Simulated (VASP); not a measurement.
# SnO (P4/nmm) in VASP: notebook

The runs below take SnO through single point, with PBEsol+D3(BJ).

Everything below comes from runs of VASP 6.6.1. Logs are shortened: lines on timing, memory, paths and dates and some standing lists are left out, and cuts for length are marked.

### 1 The cell of the first run

Symmetry: P4/nmm, No. 129, tetragonal system. The conventional cell has a = 3.578 Å, b = 3.578 Å, c = 5.461 Å, α = 90.00°, β = 90.00°, γ = 90.00°. Sn (site symmetry 4mm) has 4 O at 2.21 Å within 2.9 Å. Within 2.9 Å of O (site symmetry -4m2) lie 4 Sn at 2.21 Å and 4 O at 2.53 Å.

### 2 Single point, PBEsol+D3(BJ)

INCAR reads:

```
SYSTEM = SnO
PREC = Accurate
ENCUT = 520
EDIFF = 1E-6
ISMEAR = 0
SIGMA = 0.15
LREAL = .FALSE.
LASPH = .TRUE.
NELM = 100
ALGO = Normal
ISIF = 2
LWAVE = .FALSE.
LCHARG = .FALSE.
GGA = PS
IVDW = 12
NBANDS = 28
```

KPOINTS reads:

```
regular mesh
0
G
  14 14 12
  0 0 0
```

POSCAR reads:

```
SnO
1.0
    3.5778189818      0.0000000000      0.0000000000
    0.0000000000      3.5778189818      0.0000000000
    0.0000000000      0.0000000000      5.4610202828
Sn O
2 2
Direct
    0.0000000000      0.5000000000      0.2385000000
    0.5000000000      0.0000000000      0.7615000000
    0.0000000000      0.0000000000      0.0000000000
    0.5000000000      0.5000000000      0.0000000000
```

Potentials or basis: VASP PAW PBE potentials, release 64 (Sn_d, O).

Run with:

```bash
$ cat potpaw_PBE.64/Sn_d/POTCAR potpaw_PBE.64/O/POTCAR > POTCAR
$ mpirun -np 1 vasp_std > vasp.out
```

OUTCAR:

```text
SYSTEM = SnO
   PREC = Accurate
   ENCUT = 520
   EDIFF = 1E-6
   ISMEAR = 0
   LREAL = .FALSE.
   LASPH = .TRUE.
   NELM = 100
   ISIF = 2
   GGA = PS
   IVDW = 12
 IVDW          = 12

 ion  position               nearest neighbor table
   1  0.000  0.500  0.239-   3 2.21   4 2.21   3 2.21   4 2.21   2 3.63   2 3.63   2 3.63   2 3.63

   2  0.500  0.000  0.761-   3 2.21   4 2.21   4 2.21   3 2.21   1 3.63   1 3.63   1 3.63   1 3.63

   3  0.000  0.000  0.000-   1 2.21   2 2.21   1 2.21   2 2.21
   4  0.500  0.500  0.000-   1 2.21   2 2.21   2 2.21   1 2.21

  LATTYP: Found a simple tetragonal cell.
 ALAT       =     3.5778189818
 C/A-ratio  =     1.5263545502

  Lattice vectors:

 A1 = (   3.5778189818,   0.0000000000,   0.0000000000)
 A2 = (   0.0000000000,   3.5778189818,   0.0000000000)
 A3 = (   0.0000000000,   0.0000000000,   5.4610202828)

Analysis of symmetry for initial positions (statically):
=====================================================================
 Subroutine PRICEL returns:
 Original cell was already a primitive cell.

 Routine SETGRP: Setting up the symmetry group for a
 simple tetragonal supercell.

 Subroutine GETGRP returns: Found 16 space group operations
 (whereof  8 operations were pure point group operations)
 out of a pool of 16 trial point group operations.

The static configuration has the point symmetry D_2d.
 The point group associated with its full space group is D_4h.

Analysis of symmetry for dynamics (positions and initial velocities):
=====================================================================
 Subroutine PRICEL returns:
 Original cell was already a primitive cell.

 Routine SETGRP: Setting up the symmetry group for a
 simple tetragonal supercell.

 Subroutine GETGRP returns: Found 16 space group operations
 (whereof  8 operations were pure point group operations)
 out of a pool of 16 trial point group operations.

The dynamic configuration has the point symmetry D_2d.
 The point group associated with its full space group is D_4h.

 Subroutine INISYM returns: Found 16 space group operations
 (whereof  8 operations are pure point group operations),
 and found     1 'primitive' translations

----------------------------------------------------------------------------------------

                                     Primitive cell

  volume of cell :      69.9054

  direct lattice vectors                    reciprocal lattice vectors
     3.577818982  0.000000000  0.000000000     0.279499887  0.000000000  0.000000000
     0.000000000  3.577818982  0.000000000     0.000000000  0.279499887  0.000000000
     0.000000000  0.000000000  5.461020283     0.000000000  0.000000000  0.183115965

  length of vectors
     3.577818982  3.577818982  5.461020283     0.279499887  0.279499887  0.183115965

  position of ions in fractional coordinates (direct lattice)
     0.000000000  0.500000000  0.238500000
     0.500000000  0.000000000  0.761500000
     0.000000000  0.000000000  0.000000000
     0.500000000  0.500000000  0.000000000

  ion indices of the primitive-cell ions
   primitive index   ion index
                 1           1
                 2           2
                 3           3
                 4           4

----------------------------------------------------------------------------------------

 KPOINTS: regular mesh

Automatic generation of k-mesh.
 Grid dimensions read from file:
 generate k-points for:   14   14   12

 Generating k-lattice:

  Cartesian coordinates                     Fractional coordinates (reciprocal lattice)
     0.019964278  0.000000000  0.000000000     0.071428571  0.000000000  0.000000000
     0.000000000  0.019964278  0.000000000     0.000000000  0.071428571  0.000000000
     0.000000000  0.000000000  0.015259664     0.000000000  0.000000000  0.083333333

  Length of vectors
     0.019964278  0.019964278  0.015259664

  Shift w.r.t. Gamma in fractional coordinates (k-lattice)
     0.000000000  0.000000000  0.000000000

 Subroutine IBZKPT returns following result:
 ===========================================

 Found    252 irreducible k-points:

 Following reciprocal coordinates:
            Coordinates               Weight
  0.000000  0.000000  0.000000      1.000000
  0.071429  0.000000  0.000000      4.000000
  0.142857  0.000000  0.000000      4.000000
  0.214286  0.000000  0.000000      4.000000
  0.285714  0.000000  0.000000      4.000000
  0.357143  0.000000  0.000000      4.000000
[... 16 lines left out ...]
  0.285714  0.214286  0.000000      8.000000
  0.357143  0.214286  0.000000      8.000000
 [... further k-points ...]
   k-points           NKPTS =    252   k-points in BZ     NKDIM =    252   number of bands    NBANDS=     28
   number of dos      NEDOS =    301   number of ions     NIONS =      4
   total plane-waves  NPLWV =  32928
   dimension x,y,z NGX =    28 NGY =   28 NGZ =   42
   dimension x,y,z NGXF=    56 NGYF=   56 NGZF=   84
   ions per type =               2   2
   NGX,Y,Z   is equivalent  to a cutoff of  13.01, 13.01, 12.79 a.u.
   NGXF,Y,Z  is equivalent  to a cutoff of  26.02, 26.02, 25.57 a.u.
 SYSTEM =  SnO
   PREC   = accura    normal or accurate (medium, high low for compatibility)
   ISTART =      0    job   : 0-new  1-cont  2-samecut
   ICHARG =      2    charge: 1-file 2-atom 10-const
   ISPIN  =      1    spin polarized calculation?
   LNONCOLLINEAR =      F non collinear calculations
   LSORBIT =      F    spin-orbit coupling
   LASPH  =      T    aspherical Exc in radial PAW
   ENCUT  =  520.0 eV  38.22 Ry    6.18 a.u.   6.65  6.65 10.15*2*pi/ulx,y,z
   NELM   =    100;   NELMIN=  2; NELMDL= -5     # of ELM steps
   EDIFF  = 0.1E-05   stopping-criterion for ELM
   LREAL  =      F    real-space projection
   EDIFFG = 0.1E-04   stopping-criterion for IOM
   NSW    =      0    number of steps for IOM
   IBRION =     -1    ionic relax: 0-MD 1-quasi-New 2-CG
   NFREE  =      0    steps in history (QN), initial steepest desc. (CG)
   ISIF   =      2    stress and relaxation
   ISYM   =      2    0-nonsym 1-usesym 2-fastsym
   POTIM  = 0.5000    time-step for ionic-motion
   TEBEG  =    0.0;   TEEND  =   0.0 temperature during run
   PSTRESS=    0.0 pullay stress
   NELECT =      40.0000    total number of electrons
   NUPDOWN=      -1.0000    fix difference up-down
   EMIN   =  10.00;   EMAX   =-10.00  energy-range for DOS
   EFERMI =   0.00;   METHOD = LEGACY
   ISMEAR =     0;   SIGMA  =   0.15  broadening in eV -4-tet -1-fermi 0-gaus
   EFERMI_NEDOS =   21; number of points for ismear=-14 and -15
   IALGO  =     38    algorithm
   IMIX   =      4    mixing-type and parameters
     AMIX     =   0.40;   BMIX     =  1.00
     AMIX_MAG =   1.60;   BMIX_MAG =  1.00
  volume/ion in A,a.u.               =      17.48       117.94
  Fermi-wavevector in a.u.,A,eV,Ry     =   1.359121  2.568365 25.132801  1.847209
  Thomas-Fermi vector in A             =   2.485896
   LORBIT       =      0    0 simple, 1 ext, 2 COOP (PROOUT), +10 PAW based schemes
   GGA     = PS    functional components
   LHFCALC =     F    Hartree Fock is set to
   AEXX    =    0.0000 exact exchange contribution
   IVDW    =    12    specifies the selected vdW correction
   LEPSILON=     F    determine dielectric tensor
   LRPA    =     F    only Hartree local field effects (RPA)
 non-spin polarized calculation
 Gauss-broadening in eV      SIGMA  =   0.15
  energy-cutoff  :      520.00
  volume of cell :       69.91
 maximum number of plane-waves:      1924
 NGX is ok and might be reduce to    28

 number of electron      40.0000008 magnetization

 Free energy of the ion-electron system (eV)
  ---------------------------------------------------
  ext. energy  EPLUGINS =         0.00000000
  ---------------------------------------------------
  free energy    TOTEN  =       -23.76750232 eV

  energy without entropy =      -23.76571418  energy(sigma->0) =      -23.76660825

 E-fermi :   7.1155     XC(G=0): -10.4748

 val. band max:        7.0388289564   @ k =   0.5000   0.5000   0.0833
 cond. band min:       7.1227018473   @ k =   0.0714   0.0714   0.0000
 fundamental gap:      0.0838728909
 Fermi energy:         7.1154752724

 k-point     1 :       0.0000    0.0000    0.0000
  band No.  band energies     occupation
      1     -14.8215      2.00000
      2     -14.5008      2.00000
      3     -14.3828      2.00000
      4     -14.3828      2.00000
      5     -14.3772      2.00000
      6     -14.3496      2.00000
[... 20 lines left out ...]
     27      14.1580      0.00000
     28      14.4614      0.00000

 k-point     2 :       0.0714    0.0000    0.0000
  band No.  band energies     occupation
      1     -14.8188      2.00000
      2     -14.4974      2.00000
      3     -14.3852      2.00000
      4     -14.3823      2.00000
      5     -14.3784      2.00000
      6     -14.3502      2.00000
[... 20 lines left out ...]
     27      14.2957      0.00000
     28      15.1336      0.00000

 k-point     3 :       0.1429    0.0000    0.0000
  band No.  band energies     occupation
      1     -14.8116      2.00000
      2     -14.4905      2.00000
      3     -14.3915      2.00000
      4     -14.3817      2.00000
      5     -14.3814      2.00000
      6     -14.3781      2.00000
[... 20 lines left out ...]
     27      14.4237      0.00000
     28      16.4878      0.00000

 k-point     4 :       0.2143    0.0000    0.0000
  band No.  band energies     occupation
      1     -14.8016      2.00000
      2     -14.5060      2.00000
      3     -14.4372      2.00000
      4     -14.3991      2.00000
      5     -14.3863      2.00000
      6     -14.3822      2.00000
[... 20 lines left out ...]
     27      14.6072      0.00000
     28      17.8734      0.00000

 k-point     5 :       0.2857    0.0000    0.0000
  band No.  band energies     occupation
      1     -14.7901      2.00000
      2     -14.5736      2.00000
      3     -14.4382      2.00000
      4     -14.4058      2.00000
      5     -14.3912      2.00000
      6     -14.3857      2.00000
[... 20 lines left out ...]
     27      14.8480      0.00000
     28      18.7488      0.00000

 k-point     6 :       0.3571    0.0000    0.0000
  band No.  band energies     occupation
      1     -14.7768      2.00000
      2     -14.6411      2.00000
      3     -14.4283      2.00000
      4     -14.4103      2.00000
      5     -14.3953      2.00000
      6     -14.3906      2.00000
[... 463 lines left out ...]
      5     -14.4038      2.00000
      6     -14.4038      2.00000
[... 20 lines left out ...]
     27      15.6028      0.00000
     28      15.6028      0.00000

 k-point    22 :       0.2143    0.2143    0.0000
  band No.  band energies     occupation
      1     -14.7933      2.00000
      2     -14.5886      2.00000
      3     -14.4438      2.00000
      4     -14.4076      2.00000
      5     -14.3960      2.00000
      6     -14.3907      2.00000
[... 20 lines left out ...]
     27      16.4012      0.00000
     28      16.4571      0.00000

 k-point    23 :       0.2857    0.2143    0.0000
  band No.  band energies     occupation
      1     -14.7906      2.00000
      2     -14.6465      2.00000
      3     -14.4266      2.00000
      4     -14.4069      2.00000
      5     -14.4021      2.00000
      6     -14.3974      2.00000
[... 20 lines left out ...]
     27      15.5294      0.00000
     28      16.1128      0.00000

 k-point    24 :       0.3571    0.2143    0.0000
  band No.  band energies     occupation
      1     -14.7872      2.00000
      2     -14.6977      2.00000
      3     -14.4120      2.00000
      4     -14.4073      2.00000
      5     -14.4050      2.00000
      6     -14.4026      2.00000
[... 20 lines left out ...]
     27      15.0047      0.00000
     28      15.7000      0.00000

 [... further k-points ...]

------------------------ aborting loop because EDIFF is reached ----------------------------------------

 Edisp (eV)   -0.86352

 E8    (eV) :    -0.5712

  FORCE on cell =-STRESS in cart. coord.  units (eV):
  Direction    XX          YY          ZZ          XY          YZ          ZX
  --------------------------------------------------------------------------------------
  -------------------------------------------------------------------------------------
  Total       2.73598     2.73598    -4.97358     0.00000     0.00000     0.00000
  in kB      62.70662    62.70662  -113.99063     0.00000     0.00000     0.00000
  external pressure =        3.81 kB  Pullay stress =        0.00 kB

 VOLUME and BASIS-vectors are now :
 -----------------------------------------------------------------------------
  energy-cutoff  :      520.00
  volume of cell :       69.91
      direct lattice vectors                 reciprocal lattice vectors
     3.577818982  0.000000000  0.000000000     0.279499887  0.000000000  0.000000000
     0.000000000  3.577818982  0.000000000     0.000000000  0.279499887  0.000000000
     0.000000000  0.000000000  5.461020283     0.000000000  0.000000000  0.183115965

 POSITION                                       TOTAL-FORCE (eV/Angst)
 -----------------------------------------------------------------------------------
      0.00000      1.78891      1.30245        -0.000000     -0.000000     -1.320034
      1.78891      0.00000      4.15857         0.000000     -0.000000      1.320034
      0.00000      0.00000      0.00000        -0.000000      0.000000      0.000000
      1.78891      1.78891      0.00000        -0.000000     -0.000000      0.000000
 -----------------------------------------------------------------------------------
    total drift:                                0.000000      0.000000      0.000000

  FREE ENERGIE OF THE ION-ELECTRON SYSTEM (eV)
  ---------------------------------------------------
  free  energy   TOTEN  =       -24.6310235540 eV

  energy  without entropy=      -24.6292354151  energy(sigma->0) =      -24.63012948
```

Wall time 12 min (1 thread of Intel Xeon 8259CL, shared host); peak memory 0.49 GiB.

What came out:

```
Free energy                : -24.6310 eV
Pressure                   : 0.4 GPa
Largest force              : 1.320 eV/Å
Band gap on the k mesh     : zero (bands 20 and 21 overlap by 0.22 eV)
Dispersion energy per atom : -0.216 eV
```

Forces on the atoms (eV/Å):
```
Sn   0.000  0.000 -1.320
Sn   0.000  0.000  1.320
O    0.000  0.000  0.000
O    0.000  0.000  0.000
```

Stress tensor (GPa, compression positive):
```
  6.27   0.00   0.00
  0.00   6.27   0.00
  0.00   0.00 -11.40
```

Caveat: the stress differs along the axes, from -11 to 6 GPa; semilocal functionals underestimate gaps, and a narrow one can read as zero; the PAW data sets were made with another functional, which shifts forces and pressure a little; spin-orbit coupling is left out, which moves the levels of the heavy elements.

(Part 1 of 2 ends here.)

The gap in the log of VASP goes by the Fermi energy; the results here count the filled bands.